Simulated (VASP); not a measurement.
# KMgF3 in VASP: further runs

Runs on KMgF3. Level: PBE. Tasks: single point, relaxation of cell and atoms.

Program: VASP 6.6.1. These are calculated values, not measurements. Logs are shortened: lines on timing, memory, paths and dates and some standing lists are left out, and cuts for length are marked.

## Step 1: The cell of the first run

Symmetry: Pm-3m, No. 221, cubic system. Conventional cell: a = 4.055 Å, b = 4.055 Å, c = 4.055 Å, α = 90.00°, β = 90.00°, γ = 90.00°. K (site symmetry m-3m) has 12 F at 2.87 Å and 8 Mg at 3.51 Å within 3.8 Å. Within 2.7 Å of Mg (site symmetry m-3m) lie 6 F at 2.03 Å. F (site symmetry 4/mmm) has 2 Mg at 2.03 Å within 2.7 Å.

The cell was generated, and may not be a known phase.

## Step 2: Single point, PBE

INCAR reads:

```
SYSTEM = KMgF3
ALGO = Normal
EDIFF = 1E-7
ENCUT = 520
GGA = PE
ISIF = 2
ISMEAR = 0
LASPH = .TRUE.
LCHARG = .FALSE.
LREAL = .FALSE.
LWAVE = .FALSE.
NBANDS = 24
NELM = 100
PREC = Accurate
SIGMA = 0.02
```

KPOINTS reads:

```
k-points
0
G
  6 6 6
  0 0 0
```

POSCAR reads:

```
KMgF3
1.0
    4.0551556853      0.0000000000      0.0000000000
    0.0000000000      4.0551556853      0.0000000000
    0.0000000000      0.0000000000      4.0551556853
K Mg F
1 1 3
Direct
    0.5000000000      0.5000000000      0.5000000000
    0.0000000000      0.0000000000      0.0000000000
    0.5000000000      0.0000000000      0.0000000000
    0.0000000000      0.5000000000      0.0000000000
    0.0000000000      0.0000000000      0.5000000000
```

Potentials or basis: VASP PAW PBE potentials, release 64 (K_sv, Mg, F).

Started as:

```
> cat potpaw_PBE.64/K_sv/POTCAR potpaw_PBE.64/Mg/POTCAR potpaw_PBE.64/F/POTCAR > POTCAR
> mpirun -np 1 vasp_std > vasp.out
```

OUTCAR:

```text
SYSTEM = KMgF3
   EDIFF = 1E-7
   ENCUT = 520
   GGA = PE
   ISIF = 2
   ISMEAR = 0
   LASPH = .TRUE.
   LREAL = .FALSE.
   NELM = 100
   PREC = Accurate

 ion  position               nearest neighbor table
   1  0.500  0.500  0.500-   2 3.51   2 3.51   2 3.51   2 3.51   2 3.51   2 3.51   2 3.51   2 3.51

   2  0.000  0.000  0.000-   3 2.03   4 2.03   5 2.03   5 2.03   4 2.03   3 2.03   1 3.51   1 3.51
                             1 3.51   1 3.51   1 3.51   1 3.51   1 3.51   1 3.51
   3  0.500  0.000  0.000-   2 2.03   2 2.03
   4  0.000  0.500  0.000-   2 2.03   2 2.03
   5  0.000  0.000  0.500-   2 2.03   2 2.03

  LATTYP: Found a simple cubic cell.
 ALAT       =     4.0551556853

  Lattice vectors:

 A1 = (   4.0551556853,   0.0000000000,   0.0000000000)
 A2 = (   0.0000000000,   4.0551556853,   0.0000000000)
 A3 = (   0.0000000000,   0.0000000000,   4.0551556853)

Analysis of symmetry for initial positions (statically):
=====================================================================
 Subroutine PRICEL returns:
 Original cell was already a primitive cell.

 Routine SETGRP: Setting up the symmetry group for a
 simple cubic supercell.

 Subroutine GETGRP returns: Found 48 space group operations
 (whereof 48 operations were pure point group operations)
 out of a pool of 48 trial point group operations.

The static configuration has the point symmetry O_h .

Analysis of symmetry for dynamics (positions and initial velocities):
=====================================================================
 Subroutine PRICEL returns:
 Original cell was already a primitive cell.

 Routine SETGRP: Setting up the symmetry group for a
 simple cubic supercell.

 Subroutine GETGRP returns: Found 48 space group operations
 (whereof 48 operations were pure point group operations)
 out of a pool of 48 trial point group operations.

The dynamic configuration has the point symmetry O_h .

 Subroutine INISYM returns: Found 48 space group operations
 (whereof 48 operations are pure point group operations),
 and found     1 'primitive' translations

----------------------------------------------------------------------------------------

                                     Primitive cell

  volume of cell :      66.6841

  direct lattice vectors                    reciprocal lattice vectors
     4.055155685  0.000000000  0.000000000     0.246599657  0.000000000  0.000000000
     0.000000000  4.055155685  0.000000000     0.000000000  0.246599657  0.000000000
     0.000000000  0.000000000  4.055155685     0.000000000  0.000000000  0.246599657

  length of vectors
     4.055155685  4.055155685  4.055155685     0.246599657  0.246599657  0.246599657

  position of ions in fractional coordinates (direct lattice)
     0.500000000  0.500000000  0.500000000
     0.000000000  0.000000000  0.000000000
     0.500000000  0.000000000  0.000000000
     0.000000000  0.500000000  0.000000000
     0.000000000  0.000000000  0.500000000

  ion indices of the primitive-cell ions
   primitive index   ion index
                 1           1
                 2           2
                 3           3
                 4           4
                 5           5

----------------------------------------------------------------------------------------

 KPOINTS: k-points

Automatic generation of k-mesh.
 Grid dimensions read from file:
 generate k-points for:    6    6    6

 Generating k-lattice:

  Cartesian coordinates                     Fractional coordinates (reciprocal lattice)
     0.041099943  0.000000000  0.000000000     0.166666667  0.000000000  0.000000000
     0.000000000  0.041099943  0.000000000     0.000000000  0.166666667  0.000000000
     0.000000000  0.000000000  0.041099943     0.000000000  0.000000000  0.166666667

  Length of vectors
     0.041099943  0.041099943  0.041099943

  Shift w.r.t. Gamma in fractional coordinates (k-lattice)
     0.000000000  0.000000000  0.000000000

 Subroutine IBZKPT returns following result:
 ===========================================

 Found     20 irreducible k-points:

 Following reciprocal coordinates:
            Coordinates               Weight
  0.000000  0.000000  0.000000      1.000000
  0.166667  0.000000  0.000000      6.000000
  0.333333  0.000000  0.000000      6.000000
  0.500000  0.000000  0.000000      3.000000
  0.166667  0.166667  0.000000     12.000000
  0.333333  0.166667  0.000000     24.000000
[... 12 lines left out ...]
  0.500000  0.500000  0.333333      6.000000
  0.500000  0.500000  0.500000      1.000000
   k-points           NKPTS =     20   k-points in BZ     NKDIM =     20   number of bands    NBANDS=     24
   number of dos      NEDOS =    301   number of ions     NIONS =      5
   total plane-waves  NPLWV =  27000
   dimension x,y,z NGX =    30 NGY =   30 NGZ =   30
   dimension x,y,z NGXF=    60 NGYF=   60 NGZF=   60
   ions per type =               1   1   3
   NGX,Y,Z   is equivalent  to a cutoff of  12.30, 12.30, 12.30 a.u.
   NGXF,Y,Z  is equivalent  to a cutoff of  24.60, 24.60, 24.60 a.u.
 SYSTEM =  KMgF3
   PREC   = accura    normal or accurate (medium, high low for compatibility)
   ISTART =      0    job   : 0-new  1-cont  2-samecut
   ICHARG =      2    charge: 1-file 2-atom 10-const
   ISPIN  =      1    spin polarized calculation?
   LNONCOLLINEAR =      F non collinear calculations
   LSORBIT =      F    spin-orbit coupling
   LASPH  =      T    aspherical Exc in radial PAW
   ENCUT  =  520.0 eV  38.22 Ry    6.18 a.u.   7.54  7.54  7.54*2*pi/ulx,y,z
   NELM   =    100;   NELMIN=  2; NELMDL= -5     # of ELM steps
   EDIFF  = 0.1E-06   stopping-criterion for ELM
   LREAL  =      F    real-space projection
   EDIFFG = 0.1E-05   stopping-criterion for IOM
   NSW    =      0    number of steps for IOM
   IBRION =     -1    ionic relax: 0-MD 1-quasi-New 2-CG
   NFREE  =      0    steps in history (QN), initial steepest desc. (CG)
   ISIF   =      2    stress and relaxation
   ISYM   =      2    0-nonsym 1-usesym 2-fastsym
   POTIM  = 0.5000    time-step for ionic-motion
   TEBEG  =    0.0;   TEEND  =   0.0 temperature during run
   PSTRESS=    0.0 pullay stress
   NELECT =      32.0000    total number of electrons
   NUPDOWN=      -1.0000    fix difference up-down
   EMIN   =  10.00;   EMAX   =-10.00  energy-range for DOS
   EFERMI =   0.00;   METHOD = LEGACY
   ISMEAR =     0;   SIGMA  =   0.02  broadening in eV -4-tet -1-fermi 0-gaus
   EFERMI_NEDOS =   21; number of points for ismear=-14 and -15
   IALGO  =     38    algorithm
   IMIX   =      4    mixing-type and parameters
     AMIX     =   0.40;   BMIX     =  1.00
     AMIX_MAG =   1.60;   BMIX_MAG =  1.00
  volume/ion in A,a.u.               =      13.34        90.00
  Fermi-wavevector in a.u.,A,eV,Ry     =   1.281693  2.422048 22.350787  1.642737
  Thomas-Fermi vector in A             =   2.414048
   LORBIT       =      0    0 simple, 1 ext, 2 COOP (PROOUT), +10 PAW based schemes
   GGA     = PE    functional components
   LHFCALC =     F    Hartree Fock is set to
   AEXX    =    0.0000 exact exchange contribution
   IVDW    =     0    specifies the selected vdW correction
   LEPSILON=     F    determine dielectric tensor
   LRPA    =     F    only Hartree local field effects (RPA)
 non-spin polarized calculation
 Gauss-broadening in eV      SIGMA  =   0.02
  energy-cutoff  :      520.00
  volume of cell :       66.68
 maximum number of plane-waves:      1856
   NGX = 15   NGY = 15   NGZ = 15

 number of electron      31.9999960 magnetization

 Free energy of the ion-electron system (eV)
  ---------------------------------------------------
  ext. energy  EPLUGINS =         0.00000000
  ---------------------------------------------------
  free energy    TOTEN  =       -24.44979112 eV

  energy without entropy =      -24.44979112  energy(sigma->0) =      -24.44979112

 E-fermi :  -1.7630     XC(G=0):  -9.4301

 val. band max:       -1.8537213781   @ k =   0.5000   0.5000   0.5000
 cond. band min:       5.0704402154   @ k =   0.0000   0.0000   0.0000
 fundamental gap:      6.9241615935
 Fermi energy:        -1.7629716083

 k-point     1 :       0.0000    0.0000    0.0000
  band No.  band energies     occupation
      1     -27.6156      2.00000
      2     -21.8401      2.00000
      3     -21.2519      2.00000
      4     -21.2519      2.00000
      5     -11.1007      2.00000
      6     -11.1007      2.00000
[... 16 lines left out ...]
     23      11.5638      0.00000
     24      14.4497      0.00000

 k-point     2 :       0.1667    0.0000    0.0000
  band No.  band energies     occupation
      1     -27.6104      2.00000
      2     -21.8113      2.00000
      3     -21.2853      2.00000
      4     -21.2506      2.00000
      5     -11.1004      2.00000
      6     -11.0898      2.00000
[... 16 lines left out ...]
     23      11.5604      0.00000
     24      14.3246      0.00000

 k-point     3 :       0.3333    0.0000    0.0000
  band No.  band energies     occupation
      1     -27.6000      2.00000
      2     -21.7407      2.00000
      3     -21.3642      2.00000
      4     -21.2465      2.00000
      5     -11.0997      2.00000
      6     -11.0679      2.00000
[... 16 lines left out ...]
     23      11.6154      0.00000
     24      13.9927      0.00000
[... 406 lines left out ...]
 k-point    19 :       0.5000    0.5000    0.3333
  band No.  band energies     occupation
      1     -27.5714      2.00000
      2     -21.4269      2.00000
      3     -21.4201      2.00000
      4     -21.4201      2.00000
      5     -11.2329      2.00000
      6     -11.2329      2.00000
[... 16 lines left out ...]
     23      12.4331      0.00000
     24      12.4331      0.00000

 k-point    20 :       0.5000    0.5000    0.5000
  band No.  band energies     occupation
      1     -27.5687      2.00000
      2     -21.4166      2.00000
      3     -21.4166      2.00000
      4     -21.4166      2.00000
      5     -11.2541      2.00000
      6     -11.2541      2.00000
[... 16 lines left out ...]
     23      12.6199      0.00000
     24      12.8001      0.00000

------------------------ aborting loop because EDIFF is reached ----------------------------------------

  FORCE on cell =-STRESS in cart. coord.  units (eV):
  Direction    XX          YY          ZZ          XY          YZ          ZX
  --------------------------------------------------------------------------------------
  -------------------------------------------------------------------------------------
  Total       -0.1913519     -0.1913519     -0.1913519     -0.0000000     -0.0000000      0.0000000
  in kB       -4.5974901     -4.5974901     -4.5974901     -0.0000000     -0.0000000      0.0000000
  external PRESSURE =      -4.5974901 kB  Pullay stress =       0.0000000 kB

 VOLUME and BASIS-vectors are now :
 -----------------------------------------------------------------------------
  energy-cutoff  :      520.00
  volume of cell :       66.68
      direct lattice vectors                 reciprocal lattice vectors
     4.055155685  0.000000000  0.000000000     0.246599657  0.000000000  0.000000000
     0.000000000  4.055155685  0.000000000     0.000000000  0.246599657  0.000000000
     0.000000000  0.000000000  4.055155685     0.000000000  0.000000000  0.246599657

 POSITION                                       TOTAL-FORCE (eV/Angst)
 -----------------------------------------------------------------------------------
      2.02758      2.02758      2.02758         0.000000      0.000000      0.000000
      0.00000      0.00000      0.00000         0.000000      0.000000      0.000000
      2.02758      0.00000      0.00000         0.000000      0.000000      0.000000
      0.00000      2.02758      0.00000         0.000000      0.000000      0.000000
      0.00000      0.00000      2.02758         0.000000      0.000000      0.000000
 -----------------------------------------------------------------------------------
    total drift:                                0.000000     -0.000000      0.000000

  FREE ENERGIE OF THE ION-ELECTRON SYSTEM (eV)
  ---------------------------------------------------
  free  energy   TOTEN  =       -24.4497911200 eV

  energy  without entropy=      -24.4497911200  energy(sigma->0) =      -24.44979112
```

Wall time 32 s (1 thread of Oxide Virtual Turin-like, shared host); peak memory 0.15 GiB.

What came out:

| Property | Result |
| --- | --- |
| Free energy | -24.4498 eV |
| Pressure | -0.5 GPa |
| Band gap on the k mesh | 6.92 eV (least direct gap 7.25 eV) |

A k mesh can miss the band edges.

## Step 3: Single point, PBE

INCAR reads:

```
PREC = Accurate
ENCUT = 520
EDIFF = 1E-6
ISMEAR = 0
SIGMA = 0.1
LREAL = F
LASPH = T
NELM = 80
ALGO = Normal
ISIF = 2
LWAVE = F
LCHARG = F
GGA = PE
NBANDS = 43
```

KPOINTS reads:

```
Automatic mesh
0
Gamma
  4 4 2
```

POSCAR reads:

```
KMgF3
1.0
   -4.0551556853      0.0000000000      0.0000000000
    0.0000000000      0.0000000000     -4.0551556853
    0.0000000000     -8.1103113707      0.0000000000
K Mg F
2 2 6
Direct
    0.5000000000      0.5000000000      0.7500000000
    0.5000000000      0.5000000000      0.2500000000
    1.0000000000      0.0000000000      0.5000000000
    1.0000000000      0.0000000000      1.0000000000
    0.5000000000      1.0000000000      1.0000000000
    0.5000000000      1.0000000000      0.5000000000
    1.0000000000      1.0000000000      0.7500000000
    1.0000000000      1.0000000000      0.2500000000
    1.0000000000      0.5000000000      1.0000000000
    1.0000000000      0.5000000000      0.5000000000
```

Potentials or basis: VASP PAW PBE potentials, release 64 (K_sv, Mg, F).

Started as:

```
> cat potpaw_PBE.64/K_sv/POTCAR potpaw_PBE.64/Mg/POTCAR potpaw_PBE.64/F/POTCAR > POTCAR
> mpirun -np 1 vasp_std > vasp.out
```

Run time: 1.9 min. Hardware: 1 thread of Oxide Virtual Turin-like, shared host; peak memory 0.2 GiB.

It converged, with:

| Item | Value |
| --- | --- |
| Free energy | -48.9001 eV |
| Pressure | -0.4 GPa |
| Band gap on the k mesh | 6.92 eV |

Levels at points of the mesh, in eV from the valence-band top:
```csv
k point,band 28,band 29,band 30,band 31,band 32,band 33,band 34,band 35,band 36,band 37
"(0.00, 0.00, 0.00)",-0.50,-0.50,-0.32,-0.32,-0.32,6.92,9.79,9.93,10.01,10.01
"(0.50, 0.00, 0.00)",-0.80,-0.79,-0.50,-0.50,-0.02,9.79,9.93,10.60,10.98,11.44
"(0.50, 0.50, 0.00)",-0.85,-0.02,0.00,0.00,0.00,10.24,10.24,10.24,10.60,11.44
"(0.00, 0.00, 0.50)",-0.68,-0.41,-0.41,-0.41,-0.41,7.91,7.91,10.47,10.47,10.48
"(0.50, 0.00, 0.50)",-0.69,-0.62,-0.62,-0.25,-0.25,10.27,10.27,10.45,10.45,11.49
"(0.50, 0.50, 0.50)",-0.29,-0.29,-0.29,-0.01,-0.01,10.43,10.43,10.86,10.86,10.86
```

A k mesh can miss the band edges.

[end of part 1 of 2]
